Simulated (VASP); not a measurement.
Pa, 1 atom in the cell. The structure is tetragonal, space group I4/mmm (No. 139). Conventional cell: a = 3.940 Å, b = 3.940 Å, c = 3.244 Å, α = 90.00°, β = 90.00°, γ = 90.00°. Pa (site symmetry 4/mmm) has 14 Pa at 3.22 to 3.94 Å within 4.2 Å. 

```yaml
Program: VASP 6.6.1
Task: single point
Functional: PBE
Potentials_or_basis: VASP PAW PBE potentials, release 64 (Pa)
Cutoff: 520 eV
k_mesh: 13 × 13 × 13
Occupations: fermi-dirac, width 0.05 eV
Spin: no spin polarisation
Dipole_correction: no
Further_INCAR_settings: ALGO = Normal; EDIFF = 1e-07; NBANDS = 12
```

Potentials or basis: VASP PAW PBE potentials, release 64 (Pa).

Launch:

```bash
$ cat potpaw_PBE.64/Pa/POTCAR > POTCAR
$ mpirun -np 1 vasp_std > vasp.out
```

Hardware: 1 thread of Intel(R) Xeon(R) 6975P-C (Granite Rapids) (shared host).

Q: Estimate the wall time of this run.

A: Wall time 22 s on 1 thread of Intel(R) Xeon(R) 6975P-C (Granite Rapids) (shared host), peak memory 0.2 GiB. Counts: scf iterations 13, k points 196.
